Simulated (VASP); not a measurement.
# V (P6/mmm) in VASP: relaxation of cell and atoms with PBEsol

Aim: the relaxation of cell and atoms of V with PBEsol.

Program: VASP 6.6.1. These are calculated values, not measurements. Logs are shortened: lines on timing, memory, paths and dates and some standing lists are left out, and cuts for length are marked.

## (1) The cell of the first run

Symmetry: P6/mmm, No. 191, hexagonal system. The conventional cell has a = 4.378 Å, b = 4.378 Å, c = 2.714 Å, α = 90.00°, β = 90.00°, γ = 120.00°. Within 3.6 Å of V (site symmetry 6/mmm) lie 14 V at 2.71 to 2.87 Å. Within 3.3 Å of V (site symmetry -6m2) lie 11 V at 2.53 to 2.87 Å.

This isn't the form of V at room conditions, which is bcc.

## (2) Relaxation of cell and atoms, PBEsol, collinear spin, ferromagnetic start

INCAR

```
SYSTEM = V
PREC = Accurate
ENCUT = 600
EDIFF = 1E-6
ISMEAR = 0
SIGMA = 0.1
LREAL = .FALSE.
LASPH = .TRUE.
NELM = 150
ALGO = Fast
ISIF = 3
LWAVE = .FALSE.
LCHARG = .FALSE.
ISPIN = 2
MAGMOM = 0.39 0.17 0.17
LORBIT = 11
LMAXMIX = 4
GGA = PS
IBRION = 2
NSW = 80
EDIFFG = -0.05
```

KPOINTS

```
regular mesh
0
G
  6 6 8
  0 0 0
```

POSCAR

```
V
1.0
    4.3780858438      0.0000000000      0.0000000000
   -2.1890429219      3.7915335607      0.0000000000
    0.0000000000      0.0000000000      2.7137478900
V
3
Direct
    0.0000000000      0.0000000000      0.0000000000
    0.3333333333      0.6666666667      0.5000000000
    0.6666666667      0.3333333333      0.5000000000
```

Potentials or basis: VASP PAW PBE potentials, release 64 (V_sv).

Command:

```sh
cat potpaw_PBE.64/V_sv/POTCAR > POTCAR
mpirun -np 1 vasp_std > vasp.out
```

OUTCAR:

```text
SYSTEM = V
   PREC = Accurate
   ENCUT = 600
   EDIFF = 1E-6
   ISMEAR = 0
   LREAL = .FALSE.
   LASPH = .TRUE.
   NELM = 150
   ISIF = 3
   ISPIN = 2
   LORBIT = 11
   GGA = PS
   IBRION = 2
   NSW = 80
   EDIFFG = -0.05

 ion  position               nearest neighbor table
   1  0.000  0.000  0.000-   2 2.87   3 2.87   2 2.87   3 2.87   3 2.87   3 2.87   2 2.87   2 2.87
                             3 2.87   3 2.87   2 2.87   2 2.87
   2  0.333  0.667  0.500-   3 2.53   3 2.53   3 2.53   1 2.87   1 2.87   1 2.87   1 2.87   1 2.87
                             1 2.87
   3  0.667  0.333  0.500-   2 2.53   2 2.53   2 2.53   1 2.87   1 2.87   1 2.87   1 2.87   1 2.87
                             1 2.87

  LATTYP: Found a hexagonal cell.
 ALAT       =     4.3780858438
 C/A-ratio  =     0.6198480310

  Lattice vectors:

 A1 = (   4.3780858438,   0.0000000000,   0.0000000000)
 A2 = (  -2.1890429219,   3.7915335607,   0.0000000000)
 A3 = (   0.0000000000,   0.0000000000,   2.7137478900)

Analysis of symmetry for initial positions (statically):
=====================================================================
 Subroutine PRICEL returns:
 Original cell was already a primitive cell.

 Routine SETGRP: Setting up the symmetry group for a
 hexagonal supercell.

 Subroutine GETGRP returns: Found 24 space group operations
 (whereof 24 operations were pure point group operations)
 out of a pool of 24 trial point group operations.

The static configuration has the point symmetry D_6h.

Analysis of symmetry for dynamics (positions and initial velocities):
=====================================================================
 Subroutine PRICEL returns:
 Original cell was already a primitive cell.

 Routine SETGRP: Setting up the symmetry group for a
 hexagonal supercell.

 Subroutine GETGRP returns: Found 24 space group operations
 (whereof 24 operations were pure point group operations)
 out of a pool of 24 trial point group operations.

The dynamic configuration has the point symmetry D_6h.

Analysis of structural, dynamic, and magnetic symmetry:
=====================================================================
 Subroutine PRICEL returns:
 Original cell was already a primitive cell.

 Routine SETGRP: Setting up the symmetry group for a
 hexagonal supercell.

 Subroutine GETGRP returns: Found 24 space group operations
 (whereof 24 operations were pure point group operations)
 out of a pool of 24 trial point group operations.

The overall configuration has the point symmetry D_6h.

 Subroutine INISYM returns: Found 24 space group operations
 (whereof 24 operations are pure point group operations),
 and found     1 'primitive' translations

----------------------------------------------------------------------------------------

                                     Primitive cell

  volume of cell :      45.0473

  direct lattice vectors                    reciprocal lattice vectors
     4.378085844  0.000000000  0.000000000     0.228410323  0.131872761  0.000000000
    -2.189042922  3.791533561  0.000000000     0.000000000  0.263745522  0.000000000
     0.000000000  0.000000000  2.713747890     0.000000000  0.000000000  0.368494068

  length of vectors
     4.378085844  4.378085844  2.713747890     0.263745522  0.263745522  0.368494068

  position of ions in fractional coordinates (direct lattice)
     0.000000000  0.000000000  0.000000000
     0.333333333  0.666666667  0.500000000
     0.666666667  0.333333333  0.500000000

  ion indices of the primitive-cell ions
   primitive index   ion index
                 1           1
                 2           2
                 3           3

----------------------------------------------------------------------------------------

 KPOINTS: regular mesh

Automatic generation of k-mesh.
 Grid dimensions read from file:
 generate k-points for:    6    6    8

 Generating k-lattice:

  Cartesian coordinates                     Fractional coordinates (reciprocal lattice)
     0.038068387  0.021978794  0.000000000     0.166666667  0.000000000  0.000000000
     0.000000000  0.043957587  0.000000000     0.000000000  0.166666667  0.000000000
     0.000000000  0.000000000  0.046061759     0.000000000  0.000000000  0.125000000

  Length of vectors
     0.043957587  0.043957587  0.046061759

  Shift w.r.t. Gamma in fractional coordinates (k-lattice)
     0.000000000  0.000000000  0.000000000

 Subroutine IBZKPT returns following result:
 ===========================================

 Found     35 irreducible k-points:

 Following reciprocal coordinates:
            Coordinates               Weight
  0.000000  0.000000  0.000000      1.000000
  0.166667 -0.000000  0.000000      6.000000
  0.333333 -0.000000  0.000000      6.000000
  0.500000 -0.000000  0.000000      3.000000
  0.166667  0.166667  0.000000      6.000000
  0.333333  0.166667  0.000000     12.000000
[... 16 lines left out ...]
  0.166667 -0.000000  0.375000     12.000000
  0.333333 -0.000000  0.375000     12.000000
 [... further k-points ...]
   k-points           NKPTS =     35   k-points in BZ     NKDIM =     35   number of bands    NBANDS=     23
   number of dos      NEDOS =    301   number of ions     NIONS =      3
   total plane-waves  NPLWV =  31104
   dimension x,y,z NGX =    36 NGY =   36 NGZ =   24
   dimension x,y,z NGXF=    72 NGYF=   72 NGZF=   48
   ions per type =               3
   NGX,Y,Z   is equivalent  to a cutoff of  13.67, 13.67, 14.70 a.u.
   NGXF,Y,Z  is equivalent  to a cutoff of  27.34, 27.34, 29.41 a.u.
 SYSTEM =  V
   PREC   = accura    normal or accurate (medium, high low for compatibility)
   ISTART =      0    job   : 0-new  1-cont  2-samecut
   ICHARG =      2    charge: 1-file 2-atom 10-const
   ISPIN  =      2    spin polarized calculation?
   LNONCOLLINEAR =      F non collinear calculations
   LSORBIT =      F    spin-orbit coupling
   LASPH  =      T    aspherical Exc in radial PAW
   ENCUT  =  600.0 eV  44.10 Ry    6.64 a.u.   8.74  8.74  5.42*2*pi/ulx,y,z
   NELM   =    150;   NELMIN=  2; NELMDL= -5     # of ELM steps
   EDIFF  = 0.1E-05   stopping-criterion for ELM
   LREAL  =      F    real-space projection
   EDIFFG = -.5E-01   stopping-criterion for IOM
   NSW    =     80    number of steps for IOM
   IBRION =      2    ionic relax: 0-MD 1-quasi-New 2-CG
   NFREE  =      1    steps in history (QN), initial steepest desc. (CG)
   ISIF   =      3    stress and relaxation
   ISYM   =      2    0-nonsym 1-usesym 2-fastsym
   POTIM  = 0.5000    time-step for ionic-motion
   TEBEG  =    0.0;   TEEND  =   0.0 temperature during run
   PSTRESS=    0.0 pullay stress
   NELECT =      39.0000    total number of electrons
   NUPDOWN=      -1.0000    fix difference up-down
   EMIN   =  10.00;   EMAX   =-10.00  energy-range for DOS
   EFERMI =   0.00;   METHOD = LEGACY
   ISMEAR =     0;   SIGMA  =   0.10  broadening in eV -4-tet -1-fermi 0-gaus
   EFERMI_NEDOS =   21; number of points for ismear=-14 and -15
   IALGO  =     68    algorithm
   IMIX   =      4    mixing-type and parameters
     AMIX     =   0.40;   BMIX     =  1.00
     AMIX_MAG =   1.60;   BMIX_MAG =  1.00
  volume/ion in A,a.u.               =      15.02       101.33
  Fermi-wavevector in a.u.,A,eV,Ry     =   1.560295  2.948531 33.123676  2.434522
  Thomas-Fermi vector in A             =   2.663528
   LORBIT       =     11    0 simple, 1 ext, 2 COOP (PROOUT), +10 PAW based schemes
   GGA     = PS    functional components
   LHFCALC =     F    Hartree Fock is set to
   AEXX    =    0.0000 exact exchange contribution
   IVDW    =     0    specifies the selected vdW correction
   LEPSILON=     F    determine dielectric tensor
   LRPA    =     F    only Hartree local field effects (RPA)
 conjugate gradient relaxation of ions
 spin polarized calculation
 RMM-DIIS sequential band-by-band and
 Gauss-broadening in eV      SIGMA  =   0.10
  energy-cutoff  :      600.00
  volume of cell :       45.05
 maximum number of plane-waves:      1529
 NGX is ok and might be reduce to    36
   NGX = 17   NGY = 17   NGZ = 11

--------------------------------------- Ionic step        1  -------------------------------------------

 number of electron      38.9999982 magnetization       0.6088694

 Free energy of the ion-electron system (eV)
  ---------------------------------------------------
  ext. energy  EPLUGINS =         0.00000000
  ---------------------------------------------------
  free energy    TOTEN  =       -27.75296679 eV

  energy without entropy =      -27.72724261  energy(sigma->0) =      -27.74010470

------------------------ aborting loop because EDIFF is reached ----------------------------------------

  FORCE on cell =-STRESS in cart. coord.  units (eV):
  Direction    XX          YY          ZZ          XY          YZ          ZX
  --------------------------------------------------------------------------------------
  -------------------------------------------------------------------------------------
  Total       -2.9604024     -2.9604024     -9.4386341      0.0000000     -0.0000000      0.0000000
  in kB     -105.2913409   -105.2913409   -335.6997804      0.0000000     -0.0000000      0.0000000
  external PRESSURE =    -182.0941541 kB  Pullay stress =       0.0000000 kB
[... 180 lines left out ...]
--------------------------------------- Ionic step        6  -------------------------------------------

 number of electron      38.9999991 magnetization      -0.0000069

 number of electron      38.9999991 magnetization       0.0000047

 E-fermi :   9.8057     XC(G=0): -13.0673

 val. band max:        9.8051402946   @ k =   0.3333   0.1667   0.5000
 cond. band min:       9.8251321140   @ k =   0.3333  -0.0000   0.2500
 fundamental gap:      0.0199918194
 Fermi energy:         9.8056772210

 spin component 1

 k-point     1 :       0.0000    0.0000    0.0000
  band No.  band energies     occupation
      1     -53.8652      1.00000
      2     -53.7134      1.00000
      3     -53.6580      1.00000
      4     -27.9584      1.00000
      5     -27.9584      1.00000
      6     -27.8491      1.00000
[... 1279 lines left out ...]
--------------------------------------- Ionic step        7  -------------------------------------------

 number of electron      38.9999984 magnetization       0.0000023

 number of electron      38.9999984 magnetization      -0.0000021

 Free energy of the ion-electron system (eV)
  ---------------------------------------------------
  ext. energy  EPLUGINS =         0.00000000
  ---------------------------------------------------
  free energy    TOTEN  =       -28.53504184 eV

  energy without entropy =      -28.51495179  energy(sigma->0) =      -28.52499681

 E-fermi :  10.0490     XC(G=0): -13.1762

 val. band max:       10.0465934329   @ k =   0.5000  -0.0000   0.2500
 cond. band min:      10.0638877970   @ k =   0.3333  -0.0000   0.2500
 fundamental gap:      0.0172943641
 Fermi energy:        10.0490402267

 spin component 1

 k-point     1 :       0.0000    0.0000    0.0000
  band No.  band energies     occupation
      1     -53.6005      1.00000
      2     -53.4370      1.00000
      3     -53.3782      1.00000
      4     -27.6980      1.00000
      5     -27.6980      1.00000
      6     -27.5845      1.00000
[... 1273 lines left out ...]
  FREE ENERGIE OF THE ION-ELECTRON SYSTEM (eV)
  ---------------------------------------------------
  free  energy   TOTEN  =       -28.5350418402 eV

  energy  without entropy=      -28.5149517888  energy(sigma->0) =      -28.52499681

 reached required accuracy - stopping structural energy minimisation

 total charge

# of ion       s       p       d       tot
------------------------------------------
    1        2.345   6.246   3.110  11.702
    2        2.354   6.222   3.186  11.762
    3        2.354   6.222   3.186  11.762
--------------------------------------------------
tot          7.053  18.690   9.483  35.225

 magnetization (x)

# of ion       s       p       d       tot
------------------------------------------
    1       -0.000  -0.000  -0.000  -0.000
    2        0.000   0.000   0.000   0.000
    3        0.000   0.000   0.000   0.000
--------------------------------------------------
tot         -0.000  -0.000  -0.000  -0.000
```

Wall time 6.1 min (1 thread of Intel Xeon Platinum 8488C (Sapphire Rapids), shared host); peak memory 0.24 GiB.

Results:

```yaml
Free_energy: -28.5350 eV
Relaxed_volume: 13.13 Å³/atom
Relaxed_cell: a = 4.403 Å, b = 4.403 Å, c = 2.346 Å, α = 90.00°, β = 90.00°, γ = 120.00°
Space_group_after_relaxing_to_0.1_Å: P6/mmm (No. 191)
Energy_gained_by_relaxing: 260.7 meV/atom
Ionic_steps: 7
Pressure_after_relaxing: 0.0 GPa
Net_moment: 0.00 μB per cell
Valence_electrons_inside_the_program's_atomic_spheres: V 11.70, 11.76 (each value once)
```

The path:
| step | energy change (eV) | largest force (eV/Å) | pressure (GPa) | volume (Å³) |
| --- | --- | --- | --- | --- |
| 1 | 0.0000 | 0.0000 | -18.21 | 45.05 |
| 2 | -0.3244 | 0.0000 | 32.06 | 34.66 |
| 3 | -0.6175 | 0.0000 | 6.17 | 38.35 |
| 4 | -0.7674 | 0.0000 | 3.47 | 38.73 |
| 5 | -0.7739 | 0.0000 | 3.68 | 38.69 |
| 6 | -0.7726 | 0.0000 | -3.64 | 40.19 |
| 7 | -0.7821 | 0.0000 | 0.01 | 39.40 |

Final structure:
```
CELL_PARAMETERS angstrom
4.40349 0.00000 0.00000
-2.20175 3.81354 0.00000
0.00000 0.00000 2.34616
ATOMIC_POSITIONS crystal
V 0.00000 0.00000 0.00000
V 0.33333 0.66667 0.50000
V 0.66667 0.33333 0.50000
```

Levels at points of the mesh, in eV from the Fermi level:
Spin up:
```
           k point  band 17  band 18  band 19  band 20  band 21  band 22  band 23
(0.00, 0.00, 0.00)    -1.38    -1.38    -1.36    -0.88     0.54     0.54     2.52
(0.50, 0.00, 0.00)    -1.53    -1.24    -0.89    -0.85     0.80     1.92     2.66
(0.00, 0.00, 0.50)    -1.65    -0.85    -0.09    -0.09     0.98     0.98     2.61
(0.50, 0.00, 0.50)    -1.15    -0.57    -0.42     0.72     0.85     1.69     1.82
```
Spin down:
```
           k point  band 18  band 19  band 20  band 21  band 22  band 23
(0.00, 0.00, 0.00)    -1.38    -1.36    -0.88     0.54     0.54     2.52
(0.50, 0.00, 0.00)    -1.24    -0.89    -0.85     0.80     1.92     2.66
(0.00, 0.00, 0.50)    -0.85    -0.09    -0.09     0.98     0.98     2.61
(0.50, 0.00, 0.50)    -0.57    -0.42     0.72     0.85     1.69     1.82
```

Caveat: the PAW data sets were made with another functional, which shifts forces and pressure a little.
